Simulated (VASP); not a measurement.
# SnH in VASP: a series of runs

Runs on SnH. Level: PBE. Tasks: single point.

Everything below comes from runs of VASP 6.6.1. Logs are shortened: lines on timing, memory, paths and dates and some standing lists are left out, and cuts for length are marked.

**1. The cell of the first run**

The typed cell holds 16 atoms: a = 5.339 Å, b = 6.199 Å, c = 9.081 Å, α = 89.94°, β = 89.39°, γ = 90.08°.

**2. Single point, PBE**

INCAR reads:

```
PREC     = Accurate       # precision mode
ENCUT    = 520            # plane-wave cutoff, eV
EDIFF    = 1E-6           # SCF threshold, eV
ISMEAR   = 0              # smearing method
SIGMA    = 0.2            # smearing width, eV
LREAL    = Auto         
LASPH    = T              # aspherical terms in the spheres
NELM     = 100            # most SCF steps
ALGO     = Normal         # electronic algorithm
ISIF     = 2              # what is computed and relaxed
LWAVE    = F              # write WAVECAR
LCHARG   = F              # write CHGCAR
GGA      = PE             # functional
NBANDS   = 74             # bands
```

KPOINTS reads:

```
regular mesh
0
Gamma
  4 4 4
```

POSCAR reads:

```
SnH
1.0
    0.0078011890      5.3387257297      0.0139990125
   -6.1990256525      0.0001747095      0.0160199966
    0.0141401931      0.0728068347      9.0806930411
Sn H
8 8
Direct
    1.0015208975      0.9999723292      0.6682250135
    1.0012088482      0.4999705659      0.6682182473
    0.5011890348      1.0000780307      0.1667710274
    0.5008311622      0.4999492315      0.1669083598
    0.4989036615      0.4999559336      0.8331992856
    0.4991452420      0.0001130939      0.8331456410
   -0.0015260331      0.5000157529      0.3318263080
   -0.0011019239      0.0000343377      0.3317262906
    0.9799214520      0.7488630659      0.9598319959
    0.9868444604      0.2530209529      0.9588247856
    0.4364963259      0.7498023579      0.4813018631
    0.4308718093      0.2489948148      0.4900583214
    0.5634979564      0.7482641278      0.5186878987
    0.5690152557      0.2529760597      0.5100341566
    0.0201702508      0.7480287116      0.0400970652
    0.0130116007      0.2499606340      0.0411437403
```

Potentials or basis: VASP PAW PBE potentials, release 64 (Sn_d, H).

On the command line:

```
$ cat potpaw_PBE.64/Sn_d/POTCAR potpaw_PBE.64/H/POTCAR > POTCAR
$ mpirun -np 1 vasp_std > vasp.out
```

OUTCAR:

```text
PREC = Accurate
   ENCUT = 520
   EDIFF = 1E-6
   ISMEAR = 0
   LREAL = Auto
   LASPH = T
   NELM = 100
   ISIF = 2
   GGA = PE

 ion  position               nearest neighbor table
   1  0.002  1.000  0.668-   8 3.06   6 3.06   6 3.06   2 3.10   2 3.10
   2  0.001  0.500  0.668-   7 3.05   5 3.06   5 3.06   1 3.10   1 3.10
   3  0.501  0.000  0.167-   6 3.03   8 3.06   8 3.06   4 3.10   4 3.10
   4  0.501  0.500  0.167-   5 3.03   7 3.06   7 3.06   3 3.10   3 3.10
   5  0.499  0.500  0.833-   4 3.03   2 3.06   2 3.06   6 3.10   6 3.10
   6  0.499  0.000  0.833-   3 3.03   1 3.06   1 3.06   5 3.10   5 3.10
   7  0.998  0.500  0.332-   2 3.05   4 3.06   4 3.06   8 3.10   8 3.10
   8  0.999  0.000  0.332-   1 3.06   3 3.06   3 3.06   7 3.10   7 3.10
   9  0.980  0.749  0.960-  15 0.76
  10  0.987  0.253  0.959-  16 0.76
  11  0.436  0.750  0.481-  13 0.76
  12  0.431  0.249  0.490-  14 0.76
  13  0.563  0.748  0.519-  11 0.76
  14  0.569  0.253  0.510-  12 0.76
  15  0.020  0.748  0.040-   9 0.76
  16  0.013  0.250  0.041-  10 0.76

  LATTYP: Found a triclinic cell.
 ALAT       =    10.4849836719
 B/A-ratio  =     0.5091805529
 C/A-ratio  =     0.5912309021
 COS(alpha) =     0.0014262745
 COS(beta)  =     0.0016159656
 COS(gamma) =     0.4999637408

  Lattice vectors:

 A1 = (  -0.0063390041,   5.2659188950,  -9.0666940286)
 A2 = (   0.0078011890,   5.3387257297,   0.0139990125)
 A3 = (   6.1990256525,  -0.0001747095,  -0.0160199966)

Analysis of symmetry for initial positions (statically):
=====================================================================
 Subroutine PRICEL returns:
 Original cell was already a primitive cell.

 Routine SETGRP: Setting up the symmetry group for a
 triclinic supercell.

 Subroutine GETGRP returns: Found  1 space group operations
 (whereof  1 operations were pure point group operations)
 out of a pool of  2 trial point group operations.

The static configuration has the point symmetry C_1 .

Analysis of symmetry for dynamics (positions and initial velocities):
=====================================================================
 Subroutine PRICEL returns:
 Original cell was already a primitive cell.

 Routine SETGRP: Setting up the symmetry group for a
 triclinic supercell.

 Subroutine GETGRP returns: Found  1 space group operations
 (whereof  1 operations were pure point group operations)
 out of a pool of  2 trial point group operations.

The dynamic configuration has the point symmetry C_1 .
[... 132 lines left out ...]
   NFREE  =      0    steps in history (QN), initial steepest desc. (CG)
   ISIF   =      2    stress and relaxation
   ISYM   =      2    0-nonsym 1-usesym 2-fastsym
   POTIM  = 0.5000    time-step for ionic-motion
   TEBEG  =    0.0;   TEEND  =   0.0 temperature during run
   PSTRESS=    0.0 pullay stress
   NELECT =     120.0000    total number of electrons
   NUPDOWN=      -1.0000    fix difference up-down
   EMIN   =  10.00;   EMAX   =-10.00  energy-range for DOS
   EFERMI =   0.00;   METHOD = LEGACY
   ISMEAR =     0;   SIGMA  =   0.20  broadening in eV -4-tet -1-fermi 0-gaus
   EFERMI_NEDOS =   21; number of points for ismear=-14 and -15
   IALGO  =     38    algorithm
   IMIX   =      4    mixing-type and parameters
     AMIX     =   0.40;   BMIX     =  1.00
     AMIX_MAG =   1.60;   BMIX_MAG =  1.00
  volume/ion in A,a.u.               =      18.78       126.75
  Fermi-wavevector in a.u.,A,eV,Ry     =   1.205529  2.278120 19.773352  1.453300
  Thomas-Fermi vector in A             =   2.341223
   LORBIT       =      0    0 simple, 1 ext, 2 COOP (PROOUT), +10 PAW based schemes
   GGA     = PE    functional components
   LHFCALC =     F    Hartree Fock is set to
   AEXX    =    0.0000 exact exchange contribution
   IVDW    =     0    specifies the selected vdW correction
   LEPSILON=     F    determine dielectric tensor
   LRPA    =     F    only Hartree local field effects (RPA)
 non-spin polarized calculation
 Gauss-broadening in eV      SIGMA  =   0.20
  energy-cutoff  :      520.00
  volume of cell :      300.52
 maximum number of plane-waves:      8136
   NGX = 19   NGY = 23   NGZ = 33

 number of electron     120.0000044 magnetization

 Free energy of the ion-electron system (eV)
  ---------------------------------------------------
  ext. energy  EPLUGINS =         0.00000000
  ---------------------------------------------------
  free energy    TOTEN  =       -55.67872514 eV

  energy without entropy =      -55.57795977  energy(sigma->0) =      -55.62834245

 E-fermi :   5.0882     XC(G=0):  -9.1955

 val. band max:        5.0846211079   @ k =   0.2500   0.5000   0.5000
 cond. band min:       5.0976874743   @ k =   0.0000  -0.2500   0.2500
 fundamental gap:      0.0130663664
 Fermi energy:         5.0881843799

 k-point     1 :       0.0000    0.0000    0.0000
  band No.  band energies     occupation
      1     -16.4622      2.00000
      2     -16.4337      2.00000
      3     -16.4167      2.00000
      4     -16.3377      2.00000
      5     -16.3342      2.00000
      6     -16.3269      2.00000
[... 1789 lines left out ...]
     71       9.1131      0.00000
     72       9.4490      0.00000

 [... further k-points ...]

 [bands above 72 left out]

------------------------ aborting loop because EDIFF is reached ----------------------------------------

  FORCE on cell =-STRESS in cart. coord.  units (eV):
  Direction    XX          YY          ZZ          XY          YZ          ZX
  --------------------------------------------------------------------------------------
  -------------------------------------------------------------------------------------
  Total       -0.3866985     -0.1807364     -0.3428715     -0.0279886      0.0066175      0.0155291
  in kB       -2.0616284     -0.9635705     -1.8279708     -0.1492173      0.0352804      0.0827912
  external PRESSURE =      -1.6177232 kB  Pullay stress =       0.0000000 kB

 VOLUME and BASIS-vectors are now :
 -----------------------------------------------------------------------------
  energy-cutoff  :      520.00
  volume of cell :      300.52
      direct lattice vectors                 reciprocal lattice vectors
     0.007801189  5.338725730  0.013999012     0.000001398  0.187314551 -0.001501846
    -6.199025652  0.000174710  0.016019997    -0.161315023  0.000235067  0.000249310
     0.014140193  0.072806835  9.080693041     0.000284587 -0.000289183  0.110125629

 POSITION                                       TOTAL-FORCE (eV/Angst)
 -----------------------------------------------------------------------------------
     -6.18939      0.05695      6.08399        -0.001914      0.005035     -0.005299
     -3.08987      0.05519      6.07591        -0.004308      0.004544     -0.003449
      0.00578      2.68785      1.52141        -0.001106     -0.003052      0.006395
     -3.09293      2.68604      1.53066        -0.002401     -0.001750      0.002567
     -3.08357      2.72426      7.58102         0.002214      0.000377     -0.004620
      0.01497      2.72546      7.57253         0.003068      0.002602     -0.004283
[... 8 lines left out ...]
     -4.63632      0.11073      0.37637        -0.001325     -0.001068     -0.004738
     -1.54883      0.07250      0.37780         0.000631      0.000605     -0.004367
 -----------------------------------------------------------------------------------
    total drift:                               -0.003389     -0.000032     -0.002370

  FREE ENERGIE OF THE ION-ELECTRON SYSTEM (eV)
  ---------------------------------------------------
  free  energy   TOTEN  =       -55.6787251390 eV

  energy  without entropy=      -55.5779597706  energy(sigma->0) =      -55.62834245
```

stdout:

```text
POSCAR found type information on POSCAR SnH
 POSCAR found :  2 types and      16 ions
 scaLAPACK will be used
 LDA part: xc-table for (Slater+PW92), standard interpolation
 POSCAR, INCAR and KPOINTS ok, starting setup
 FFT: planning ... GRIDC
 FFT: planning ... GRID_SOFT
 FFT: planning ... GRID
 WAVECAR not read
 entering main loop
```

It took 18 min on 1 thread of Intel Xeon Platinum 8488C (Sapphire Rapids), shared host; peak memory 0.65 GiB.

Results:

```yaml
Free_energy: -55.6787 eV
Pressure: -0.2 GPa
Largest_force: 0.008 eV/Å
Band_gap_on_the_k_mesh: zero (bands 60 and 61 overlap by 1.53 eV)
```

Forces on the atoms (eV/Å):
```
Sn  -0.002  0.005 -0.005
Sn  -0.004  0.005 -0.003
Sn  -0.001 -0.003  0.006
Sn  -0.002 -0.002  0.003
Sn   0.002  0.000 -0.005
Sn   0.003  0.003 -0.004
Sn   0.002 -0.005  0.004
Sn   0.001 -0.003  0.004
H   -0.001  0.001  0.005
H    0.002  0.000  0.005
H    0.000 -0.003  0.004
H    0.000  0.000  0.003
H   -0.001  0.003 -0.003
H    0.002  0.000 -0.003
H   -0.001 -0.001 -0.005
H    0.001  0.001 -0.004
```

Caveat: spin-orbit coupling is left out, which moves the levels of the heavy elements.

**3. Single point, PBE**

INCAR reads:

```
SYSTEM = SnH
ALGO = Normal ; EDIFF = 1E-6
ENCUT = 500 ; GGA = PE
GGA_COMPAT = .FALSE. ; ISIF = 2
ISMEAR = 0 ; LASPH = .TRUE.
LCHARG = .TRUE. ; LELF = .TRUE.
LREAL = .FALSE. ; LVHAR = .TRUE.
LWAVE = .FALSE. ; NBANDS = 40
NELM = 120 ; PREC = Accurate
SIGMA = 0.1
```

KPOINTS reads:

```
k-points
0
G
  6 4 2
  0 0 0
```

POSCAR reads:

```
SnH
1.0
    3.1989638845      0.0000000000      0.0000000000
    0.0178056040      5.2470426796      0.0000000000
    0.0361417919      0.0419190991      8.8903486929
Sn H
4 4
Direct
    0.0009776179      0.0001433977      0.6674455098
    0.0005208531      0.5009449012      0.1670965491
    0.9994791469      0.4990550988      0.8329034509
    0.9990223821      0.9998566023      0.3325544902
    0.5093210356      0.9878461640      0.9578887360
    0.5122738783      0.4390852276      0.4771930624
    0.4877261217      0.5609147724      0.5228069376
    0.4906789644      0.0121538360      0.0421112640
```

Potentials or basis: VASP PAW PBE potentials, release 64 (Sn_d, H).

On the command line:

```
$ cat potpaw_PBE.64/Sn_d/POTCAR potpaw_PBE.64/H/POTCAR > POTCAR
$ mpirun -np 1 vasp_std > vasp.out
```

OUTCAR:

```text
SYSTEM = SnH
   EDIFF = 1E-6
   ENCUT = 500
   GGA = PE
   ISIF = 2
   ISMEAR = 0
   LASPH = .TRUE.
   LREAL = .FALSE.
   NELM = 120
   PREC = Accurate

 ion  position               nearest neighbor table
   1  0.001  0.000  0.667-   4 2.98   3 3.01   3 3.01
   2  0.001  0.501  0.167-   3 2.97   4 3.01   4 3.01
   3  0.999  0.499  0.833-   2 2.97   1 3.01   1 3.01
   4  0.999  1.000  0.333-   1 2.98   2 3.01   2 3.01
   5  0.509  0.988  0.958-   8 0.76
   6  0.512  0.439  0.477-   7 0.76
   7  0.488  0.561  0.523-   6 0.76
   8  0.491  0.012  0.042-   5 0.76

  LATTYP: Found a triclinic cell.
 ALAT       =     3.1989638845
 B/A-ratio  =     2.5822717758
 C/A-ratio  =     2.7791876690
 COS(alpha) =     0.0001448475
 COS(beta)  =     0.0040652052
 COS(gamma) =     0.7723563280

  Lattice vectors:

 A1 = (  -3.1989638845,   0.0000000000,   0.0000000000)
 A2 = (  -6.3801221650,   5.2470426796,   0.0000000000)
[... 191 lines left out ...]
 cond. band min:       5.1237220016   @ k =   0.1667   0.2500   0.5000
 fundamental gap:      0.0604396452
 Fermi energy:         5.0716721249

 k-point     1 :       0.0000    0.0000    0.0000
  band No.  band energies     occupation
      1     -16.3758      2.00000
      2     -16.3543      2.00000
      3     -16.3458      2.00000
      4     -16.3107      2.00000
      5     -16.2598      2.00000
      6     -16.2373      2.00000
[... 1021 lines left out ...]
     39      11.2783      0.00000
     40      12.5797      0.00000

 [... further k-points ...]

------------------------ aborting loop because EDIFF is reached ----------------------------------------

  FORCE on cell =-STRESS in cart. coord.  units (eV):
  Direction    XX          YY          ZZ          XY          YZ          ZX
  --------------------------------------------------------------------------------------
  -------------------------------------------------------------------------------------
  Total       -0.0592877      0.0135269     -0.4975286     -0.0351331      0.1373759     -0.0501867
  in kB       -0.6365498      0.1452331     -5.3417792     -0.3772111      1.4749542     -0.5388361
  external PRESSURE =      -1.9443653 kB  Pullay stress =       0.0000000 kB

 VOLUME and BASIS-vectors are now :
 -----------------------------------------------------------------------------
  energy-cutoff  :      500.00
  volume of cell :      149.23
      direct lattice vectors                 reciprocal lattice vectors
     3.198963884  0.000000000  0.000000000     0.312601216 -0.001060798 -0.001265811
     0.017805604  5.247042680  0.000000000     0.000000000  0.190583546 -0.000898625
     0.036141792  0.041919099  8.890348693     0.000000000  0.000000000  0.112481527

 POSITION                                       TOTAL-FORCE (eV/Angst)
 -----------------------------------------------------------------------------------
      0.02725      0.02873      5.93382        -0.001495     -0.009143     -0.105547
      0.01662      2.63548      1.48555        -0.000909     -0.008717     -0.041102
      3.23629      2.65348      7.40480         0.000909      0.008717      0.041102
      3.22566      5.26023      2.95653         0.001495      0.009143      0.105547
      1.68151      5.22342      8.51596        -0.000859     -0.001404     -0.008456
      1.66381      2.32390      4.24241        -0.002287     -0.019650      0.003031
      1.58910      2.96506      4.64794         0.002287      0.019650     -0.003031
      1.57140      0.06554      0.37438         0.000859      0.001404      0.008456
 -----------------------------------------------------------------------------------
    total drift:                                0.000000      0.000000      0.000000

  FREE ENERGIE OF THE ION-ELECTRON SYSTEM (eV)
  ---------------------------------------------------
  free  energy   TOTEN  =       -27.9160980840 eV

  energy  without entropy=      -27.9038889902  energy(sigma->0) =      -27.90999354
```

OSZICAR:

```text
N       E                     dE             d eps       ncg     rms          rms(c)
DAV:   1     0.599768632549E+03    0.59977E+03   -0.29155E+04  2384   0.209E+03
DAV:   2     0.579942773463E+02   -0.54177E+03   -0.52572E+03  2240   0.583E+02
DAV:   3    -0.247766668711E+02   -0.82771E+02   -0.81576E+02  2592   0.189E+02
DAV:   4    -0.288308428960E+02   -0.40542E+01   -0.40463E+01  2616   0.464E+01
DAV:   5    -0.289512577524E+02   -0.12041E+00   -0.12041E+00  2960   0.840E+00    0.674E+00
DAV:   6    -0.281901438864E+02    0.76111E+00   -0.36082E-01  2872   0.365E+00    0.384E+00
DAV:   7    -0.278964669335E+02    0.29368E+00   -0.11675E+00  2544   0.445E+00    0.509E-01
DAV:   8    -0.279127389279E+02   -0.16272E-01   -0.28348E-01  2480   0.242E+00    0.279E-01
DAV:   9    -0.279166363683E+02   -0.38974E-02   -0.22672E-02  3056   0.510E-01    0.184E-01
DAV:  10    -0.279159816557E+02    0.65471E-03   -0.34789E-03  2664   0.436E-01    0.764E-02
DAV:  11    -0.279160921934E+02   -0.11054E-03   -0.83208E-04  2496   0.133E-01    0.183E-02
DAV:  12    -0.279160980873E+02   -0.58939E-05   -0.15886E-04  2136   0.547E-02    0.104E-02
DAV:  13    -0.279160981296E+02   -0.42339E-07   -0.33687E-05  2328   0.275E-02    0.246E-03
DAV:  14    -0.279160980840E+02    0.45583E-07   -0.28321E-06  2120   0.113E-02
   1 F= -.27916098E+02 E0= -.27909994E+02  d E =-.122091E-01
```

stdout:

```text
POSCAR found type information on POSCAR SnH
 POSCAR found :  2 types and       8 ions
 scaLAPACK will be used
 LDA part: xc-table for (Slater+PW92), standard interpolation
 POSCAR, INCAR and KPOINTS ok, starting setup
 FFT: planning ... GRIDC
 FFT: planning ... GRID_SOFT
 FFT: planning ... GRID
 WAVECAR not read
 entering main loop
```

Wall time 2.4 min (1 thread of Intel Xeon (Emerald Rapids), shared host); peak memory 0.31 GiB.

What came out:

```yaml
Free_energy: -27.9161 eV
Pressure: -0.2 GPa
Largest_force: 0.106 eV/Å
Band_gap_on_the_k_mesh: zero (bands 30 and 31 overlap by 2.47 eV)
```

Forces on the atoms (eV/Å):
```
Sn  -0.001 -0.009 -0.106
Sn  -0.001 -0.009 -0.041
Sn   0.001  0.009  0.041
Sn   0.001  0.009  0.106
H   -0.001 -0.001 -0.008
H   -0.002 -0.020  0.003
H    0.002  0.020 -0.003
H    0.001  0.001  0.008
```

Stress tensor (GPa, compression positive):
```
-0.06 -0.04 -0.05
-0.04  0.01  0.15
-0.05  0.15 -0.53
```

Caveat: spin-orbit coupling is left out, which moves the levels of the heavy elements.

The gap in the log of VASP goes by the Fermi energy; the results here count the filled bands.